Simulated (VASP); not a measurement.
# PtSe2 (P4/nmm) in VASP: further runs

Runs on PtSe2. Level: PBE. Tasks: single point.

Everything below comes from runs of VASP 6.6.1. Logs are shortened: lines on timing, memory, paths and dates and some standing lists are left out, and cuts for length are marked.

### Step 1. The cell of the first run

Symmetry: P4/nmm, No. 129, tetragonal system. The conventional cell has a = 3.605 Å, b = 3.605 Å, c = 10.769 Å, α = 90.00°, β = 90.00°, γ = 90.00°. Pt (site symmetry 4mm) has 5 Se at 2.50 to 2.69 Å and 4 Pt at 3.02 Å within 3.3 Å. Se (site symmetry -4m2) has 4 Se at 2.55 Å within 3.4 Å. Se (site symmetry 4mm) has 5 Pt at 2.50 to 2.69 Å within 3.3 Å.

### Step 2. Single point, PBE

Contents of INCAR:

```
ALGO     = Normal         # electronic algorithm
EDIFF    = 1E-6           # SCF threshold, eV
ENCUT    = 520            # plane-wave cutoff, eV
GGA      = PE             # functional
ISIF     = 2              # what is computed and relaxed
ISMEAR   = 0              # smearing method
LASPH    = True           # aspherical terms in the spheres
LCHARG   = True           # write CHGCAR
LELF     = True           # ELF
LREAL    = False          # projectors in reciprocal space
LVHAR    = True         
LWAVE    = False          # write WAVECAR
NBANDS   = 31             # bands
NELM     = 80             # most SCF steps
PREC     = Accurate       # precision mode
SIGMA    = 0.1            # smearing width, eV
```

Contents of KPOINTS:

```
k-points
0
Gamma
  10 10 4
```

Contents of POSCAR:

```
PtSe2
1.0
    3.6051328973      0.0000000000      0.0000000000
    0.0000000000      3.6051328973      0.0000000000
    0.0000000000      0.0000000000     10.7687406491
Pt Se
2 4
Direct
    0.5000000000      0.0000000000      0.4245728303
    0.0000000000      0.5000000000      0.5754271697
    0.0000000000      0.0000000000      0.0000000000
    0.5000000000      0.5000000000      0.0000000000
    0.5000000000      0.0000000000      0.6563300005
    0.0000000000      0.5000000000      0.3436699995
```

Potentials or basis: VASP PAW PBE potentials, release 64 (Pt, Se).

Launch:

```console
$ cat potpaw_PBE.64/Pt/POTCAR potpaw_PBE.64/Se/POTCAR > POTCAR
$ mpirun -np 1 vasp_std > vasp.out
```

OUTCAR:

```text
EDIFF = 1E-6
   ENCUT = 520
   GGA = PE
   ISIF = 2
   ISMEAR = 0
   LASPH = True
   LREAL = False
   NELM = 80
   PREC = Accurate

 ion  position               nearest neighbor table
   1  0.500  0.000  0.425-   5 2.50   6 2.69   6 2.69   6 2.69   6 2.69   2 3.02   2 3.02   2 3.02
                             2 3.02
   2  0.000  0.500  0.575-   6 2.50   5 2.69   5 2.69   5 2.69   5 2.69   1 3.02   1 3.02   1 3.02
                             1 3.02
   3  0.000  0.000  0.000-   4 2.55   4 2.55   4 2.55   4 2.55
   4  0.500  0.500  0.000-   3 2.55   3 2.55   3 2.55   3 2.55
   5  0.500  0.000  0.656-   1 2.50   2 2.69   2 2.69   2 2.69   2 2.69
   6  0.000  0.500  0.344-   2 2.50   1 2.69   1 2.69   1 2.69   1 2.69

  LATTYP: Found a simple tetragonal cell.
 ALAT       =     3.6051328973
 C/A-ratio  =     2.9870578855

  Lattice vectors:

 A1 = (   3.6051328973,   0.0000000000,   0.0000000000)
 A2 = (   0.0000000000,   3.6051328973,   0.0000000000)
 A3 = (   0.0000000000,   0.0000000000,  10.7687406491)

Analysis of symmetry for initial positions (statically):
=====================================================================
 Subroutine PRICEL returns:
 Original cell was already a primitive cell.

 Routine SETGRP: Setting up the symmetry group for a
 simple tetragonal supercell.

 Subroutine GETGRP returns: Found 16 space group operations
 (whereof  8 operations were pure point group operations)
 out of a pool of 16 trial point group operations.

The static configuration has the point symmetry D_2d.
 The point group associated with its full space group is D_4h.

Analysis of symmetry for dynamics (positions and initial velocities):
=====================================================================
 Subroutine PRICEL returns:
 Original cell was already a primitive cell.

 Routine SETGRP: Setting up the symmetry group for a
 simple tetragonal supercell.

 Subroutine GETGRP returns: Found 16 space group operations
 (whereof  8 operations were pure point group operations)
 out of a pool of 16 trial point group operations.

The dynamic configuration has the point symmetry D_2d.
 The point group associated with its full space group is D_4h.

 Subroutine INISYM returns: Found 16 space group operations
 (whereof  8 operations are pure point group operations),
 and found     1 'primitive' translations

----------------------------------------------------------------------------------------

                                     Primitive cell

  volume of cell :     139.9611

  direct lattice vectors                    reciprocal lattice vectors
     3.605132897  0.000000000  0.000000000     0.277382285  0.000000000  0.000000000
     0.000000000  3.605132897  0.000000000     0.000000000  0.277382285  0.000000000
     0.000000000  0.000000000 10.768740649     0.000000000  0.000000000  0.092861369

  length of vectors
     3.605132897  3.605132897 10.768740649     0.277382285  0.277382285  0.092861369

  position of ions in fractional coordinates (direct lattice)
     0.500000000  0.000000000  0.424572830
     0.000000000  0.500000000  0.575427170
     0.000000000  0.000000000  0.000000000
     0.500000000  0.500000000  0.000000000
     0.500000000  0.000000000  0.656330000
     0.000000000  0.500000000  0.343670000

  ion indices of the primitive-cell ions
   primitive index   ion index
                 1           1
                 2           2
                 3           3
                 4           4
                 5           5
                 6           6

----------------------------------------------------------------------------------------

 KPOINTS: k-points

Automatic generation of k-mesh.
 Grid dimensions read from file:
 generate k-points for:   10   10    4

 Generating k-lattice:

  Cartesian coordinates                     Fractional coordinates (reciprocal lattice)
     0.027738228  0.000000000  0.000000000     0.100000000  0.000000000  0.000000000
     0.000000000  0.027738228  0.000000000     0.000000000  0.100000000  0.000000000
     0.000000000  0.000000000  0.023215342     0.000000000  0.000000000  0.250000000

  Length of vectors
     0.027738228  0.027738228  0.023215342

  Shift w.r.t. Gamma in fractional coordinates (k-lattice)
     0.000000000  0.000000000  0.000000000

 Subroutine IBZKPT returns following result:
 ===========================================

 Found     63 irreducible k-points:

 Following reciprocal coordinates:
            Coordinates               Weight
  0.000000  0.000000  0.000000      1.000000
  0.100000  0.000000  0.000000      4.000000
  0.200000  0.000000  0.000000      4.000000
  0.300000  0.000000  0.000000      4.000000
  0.400000  0.000000  0.000000      4.000000
  0.500000  0.000000  0.000000      2.000000
[... 16 lines left out ...]
  0.100000  0.000000  0.250000      8.000000
  0.200000  0.000000  0.250000      8.000000
 [... further k-points ...]
   k-points           NKPTS =     63   k-points in BZ     NKDIM =     63   number of bands    NBANDS=     31
   number of dos      NEDOS =    301   number of ions     NIONS =      6
   total plane-waves  NPLWV =  62720
   dimension x,y,z NGX =    28 NGY =   28 NGZ =   80
   dimension x,y,z NGXF=    56 NGYF=   56 NGZF=  160
   ions per type =               2   4
   NGX,Y,Z   is equivalent  to a cutoff of  12.91, 12.91, 12.35 a.u.
   NGXF,Y,Z  is equivalent  to a cutoff of  25.82, 25.82, 24.70 a.u.
 SYSTEM =  unknown system
   PREC   = accura    normal or accurate (medium, high low for compatibility)
   ISTART =      0    job   : 0-new  1-cont  2-samecut
   ICHARG =      2    charge: 1-file 2-atom 10-const
   ISPIN  =      1    spin polarized calculation?
   LNONCOLLINEAR =      F non collinear calculations
   LSORBIT =      F    spin-orbit coupling
   LASPH  =      T    aspherical Exc in radial PAW
   ENCUT  =  520.0 eV  38.22 Ry    6.18 a.u.   6.70  6.70 20.02*2*pi/ulx,y,z
   NELM   =     80;   NELMIN=  2; NELMDL= -5     # of ELM steps
   EDIFF  = 0.1E-05   stopping-criterion for ELM
   LREAL  =      F    real-space projection
   EDIFFG = 0.1E-04   stopping-criterion for IOM
   NSW    =      0    number of steps for IOM
   IBRION =     -1    ionic relax: 0-MD 1-quasi-New 2-CG
   NFREE  =      0    steps in history (QN), initial steepest desc. (CG)
   ISIF   =      2    stress and relaxation
   ISYM   =      2    0-nonsym 1-usesym 2-fastsym
   POTIM  = 0.5000    time-step for ionic-motion
   TEBEG  =    0.0;   TEEND  =   0.0 temperature during run
   PSTRESS=    0.0 pullay stress
   NELECT =      44.0000    total number of electrons
   NUPDOWN=      -1.0000    fix difference up-down
   EMIN   =  10.00;   EMAX   =-10.00  energy-range for DOS
   EFERMI =   0.00;   METHOD = LEGACY
   ISMEAR =     0;   SIGMA  =   0.10  broadening in eV -4-tet -1-fermi 0-gaus
   EFERMI_NEDOS =   21; number of points for ismear=-14 and -15
   IALGO  =     38    algorithm
   IMIX   =      4    mixing-type and parameters
     AMIX     =   0.40;   BMIX     =  1.00
     AMIX_MAG =   1.60;   BMIX_MAG =  1.00
  volume/ion in A,a.u.               =      23.33       157.42
  Fermi-wavevector in a.u.,A,eV,Ry     =   1.113157  2.103562 16.859242  1.239119
  Thomas-Fermi vector in A             =   2.249739
   LORBIT       =      0    0 simple, 1 ext, 2 COOP (PROOUT), +10 PAW based schemes
   GGA     = PE    functional components
   LHFCALC =     F    Hartree Fock is set to
   AEXX    =    0.0000 exact exchange contribution
   IVDW    =     0    specifies the selected vdW correction
   LEPSILON=     F    determine dielectric tensor
   LRPA    =     F    only Hartree local field effects (RPA)
 non-spin polarized calculation
 Gauss-broadening in eV      SIGMA  =   0.10
  energy-cutoff  :      520.00
  volume of cell :      139.96
 maximum number of plane-waves:      3808
 NGX is ok and might be reduce to    28

 number of electron      43.9999996 magnetization

 Free energy of the ion-electron system (eV)
  ---------------------------------------------------
  ext. energy  EPLUGINS =         0.00000000
  ---------------------------------------------------
  free energy    TOTEN  =       -25.48816024 eV

  energy without entropy =      -25.47796949  energy(sigma->0) =      -25.48306487

 E-fermi :   4.9280     XC(G=0):  -9.8146

 val. band max:        4.8931395442   @ k =   0.2000   0.2000   0.5000
 cond. band min:       4.9358994188   @ k =   0.4000   0.4000   0.5000
 fundamental gap:      0.0427598746
 Fermi energy:         4.9280456278

 k-point     1 :       0.0000    0.0000    0.0000
  band No.  band energies     occupation
      1     -11.5752      2.00000
      2     -10.1728      2.00000
      3      -9.5973      2.00000
      4      -4.2494      2.00000
      5      -1.1959      2.00000
      6      -1.1807      2.00000
[... 23 lines left out ...]
     30      10.0084      0.00000
     31      11.3188      0.00000

 k-point     2 :       0.1000    0.0000    0.0000
  band No.  band energies     occupation
      1     -11.4724      2.00000
      2     -10.0993      2.00000
      3      -9.5484      2.00000
      4      -4.6944      2.00000
      5      -1.2813      2.00000
      6      -1.1332      2.00000
[... 23 lines left out ...]
     30      10.3266      0.00000
     31      11.2799      0.00000

 k-point     3 :       0.2000    0.0000    0.0000
  band No.  band energies     occupation
      1     -11.1649      2.00000
      2      -9.8934      2.00000
      3      -9.4162      2.00000
      4      -5.7054      2.00000
      5      -1.6269      2.00000
      6      -0.9815      2.00000
[... 703 lines left out ...]
     30      10.0303      0.00000
     31      10.9315      0.00000

 k-point    24 :       0.2000    0.0000    0.2500
  band No.  band energies     occupation
      1     -11.1646      2.00000
      2      -9.8961      2.00000
      3      -9.4136      2.00000
      4      -5.7055      2.00000
      5      -1.6439      2.00000
      6      -0.9201      2.00000
[... 23 lines left out ...]
     30      10.1358      0.00000
     31      11.4999      0.00000

 [... further k-points ...]

------------------------ aborting loop because EDIFF is reached ----------------------------------------

  FORCE on cell =-STRESS in cart. coord.  units (eV):
  Direction    XX          YY          ZZ          XY          YZ          ZX
  --------------------------------------------------------------------------------------
  -------------------------------------------------------------------------------------
  Total       -0.0036378     -0.0036378      0.0354500      0.0000000      0.0000000     -0.0000000
  in kB       -0.0416430     -0.0416430      0.4058067      0.0000000      0.0000000     -0.0000000
  external PRESSURE =       0.1075069 kB  Pullay stress =       0.0000000 kB

 VOLUME and BASIS-vectors are now :
 -----------------------------------------------------------------------------
  energy-cutoff  :      520.00
  volume of cell :      139.96
      direct lattice vectors                 reciprocal lattice vectors
     3.605132897  0.000000000  0.000000000     0.277382285  0.000000000  0.000000000
     0.000000000  3.605132897  0.000000000     0.000000000  0.277382285  0.000000000
     0.000000000  0.000000000 10.768740649     0.000000000  0.000000000  0.092861369

 POSITION                                       TOTAL-FORCE (eV/Angst)
 -----------------------------------------------------------------------------------
      1.80257      0.00000      4.57211         0.000000      0.000000     -0.013382
      0.00000      1.80257      6.19663        -0.000000      0.000000      0.013382
      0.00000      0.00000      0.00000         0.000000     -0.000000      0.000000
      1.80257      1.80257      0.00000        -0.000000      0.000000      0.000000
      1.80257      0.00000      7.06785         0.000000     -0.000000      0.006343
      0.00000      1.80257      3.70089         0.000000      0.000000     -0.006343
 -----------------------------------------------------------------------------------
    total drift:                                0.000000      0.000000      0.000000

  FREE ENERGIE OF THE ION-ELECTRON SYSTEM (eV)
  ---------------------------------------------------
  free  energy   TOTEN  =       -25.4881602410 eV

  energy  without entropy=      -25.4779694910  energy(sigma->0) =      -25.48306487
```

It took 7.7 min on 1 thread of Intel Xeon 8259CL, shared host; peak memory 0.4 GiB.

What came out:

| Quantity | Value |
| --- | --- |
| Free energy | -25.4882 eV |
| Pressure | 0.0 GPa |
| Largest force | 0.013 eV/Å |
| Band gap on the k mesh | zero (bands 22 and 23 overlap by 1.53 eV) |

Forces on the atoms (eV/Å):
```
Pt   0.000  0.000 -0.013
Pt   0.000  0.000  0.013
Se   0.000  0.000  0.000
Se   0.000  0.000  0.000
Se   0.000  0.000  0.006
Se   0.000  0.000 -0.006
```

Caveat: spin-orbit coupling is left out, which moves the levels of the heavy elements; this functional lacks dispersion, which binds layers or chains, so the pressure and a relaxed spacing across them are unreliable.

### Step 3. Single point, PBE

Contents of INCAR:

```
SYSTEM = PtSe2
PREC = Accurate ; ENCUT = 520
EDIFF = 1E-6 ; ISMEAR = 0
SIGMA = 0.1 ; LREAL = .False.
LASPH = .True. ; NELM = 100
ALGO = Normal ; ISIF = 2
LWAVE = .False. ; LCHARG = .False.
GGA = PE ; NBANDS = 31
```

Contents of KPOINTS:

```
Automatic mesh
0
Gamma
  10 10 4
  0 0 0
```

POSCAR is that of step 2.

Potentials or basis: VASP PAW PBE potentials, release 64 (Pt, Se).

Launch:

```console
$ cat potpaw_PBE.64/Pt/POTCAR potpaw_PBE.64/Se/POTCAR > POTCAR
$ mpirun -np 1 vasp_std > vasp.out
```

It took 7 min on 1 thread of Intel Xeon 8259CL, shared host; peak memory 0.4 GiB.

The run converged. Its results:

| Item | Value |
| --- | --- |
| Free energy | -25.4882 eV |
| Pressure | 0.0 GPa |
| Largest force | 0.013 eV/Å |
| Band gap on the k mesh | zero (bands 22 and 23 overlap by 1.53 eV) |

Forces on the atoms (eV/Å):
```
Pt   0.000  0.000 -0.013
Pt   0.000  0.000  0.013
Se   0.000  0.000  0.000
Se   0.000  0.000  0.000
Se   0.000  0.000  0.006
Se   0.000  0.000 -0.006
```

Levels at points of the mesh, in eV from the Fermi level:
| k point | band 18 | band 19 | band 20 | band 21 | band 22 | band 23 | band 24 | band 25 | band 26 | band 27 |
| --- | --- | --- | --- | --- | --- | --- | --- | --- | --- | --- |
| (0.00, 0.00, 0.00) | -2.44 | -2.44 | -2.36 | 0.56 | 0.56 | 0.70 | 0.85 | 1.23 | 1.67 | 3.60 |
| (0.50, 0.00, 0.00) | -2.24 | -2.04 | -2.04 | -1.41 | -1.41 | -0.96 | -0.96 | 1.23 | 1.23 | 3.86 |
| (0.50, 0.50, 0.00) | -2.20 | -1.62 | -1.62 | -0.19 | -0.19 | 0.32 | 0.32 | 0.75 | 0.75 | 4.74 |
| (0.00, 0.00, 0.50) | -2.45 | -2.45 | -2.36 | 0.55 | 0.56 | 0.56 | 1.23 | 1.25 | 1.54 | 3.53 |
| (0.50, 0.00, 0.50) | -2.30 | -2.04 | -2.04 | -1.20 | -1.20 | -0.97 | -0.97 | 1.23 | 1.23 | 3.63 |
| (0.50, 0.50, 0.50) | -2.20 | -1.59 | -1.59 | -0.18 | -0.18 | 0.28 | 0.28 | 0.68 | 0.68 | 5.32 |

Caveat: spin-orbit coupling is left out, which moves the levels of the heavy elements; this functional lacks dispersion, which binds layers or chains, so the pressure and a relaxed spacing across them are unreliable.

The gap in the log of VASP goes by the Fermi energy; the results here count the filled bands.